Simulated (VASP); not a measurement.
TiO2, 3 atoms in the cell. The cell holds a slab with vacuum, 3 atoms: a = 2.878 Å, b = 2.878 Å, c = 32.000 Å, α = 90.00°, β = 90.00°, γ = 120.00°. 

```yaml
Program: VASP 6.6.1
Task: single point
Functional: PBE
Dispersion: D3(BJ)
Potentials_or_basis: VASP PAW PBE potentials, release 64 (Ti_sv, O)
Cutoff: 520 eV
k_mesh: 9 × 9 × 1
Occupations: gaussian, width 0.02 eV
Spin: no spin polarisation
Dipole_correction: yes
Further_INCAR_settings: ALGO = Normal; EDIFF = 1e-06; NBANDS = 19; NELMDL = -8
```

Potentials or basis: VASP PAW PBE potentials, release 64 (Ti_sv, O).

Launch:

```bash
$ cat potpaw_PBE.64/Ti_sv/POTCAR potpaw_PBE.64/O/POTCAR > POTCAR
$ mpirun -np 1 vasp_std > vasp.out
```

Hardware: 1 thread of Intel Xeon 8481C, with other jobs on the host.

Question: Estimate the wall time of this run.

Answer: It took 110 s on 1 thread of Intel Xeon 8481C (shared host), peak memory 0.38 GiB. Counts: scf iterations 28, k points 12.
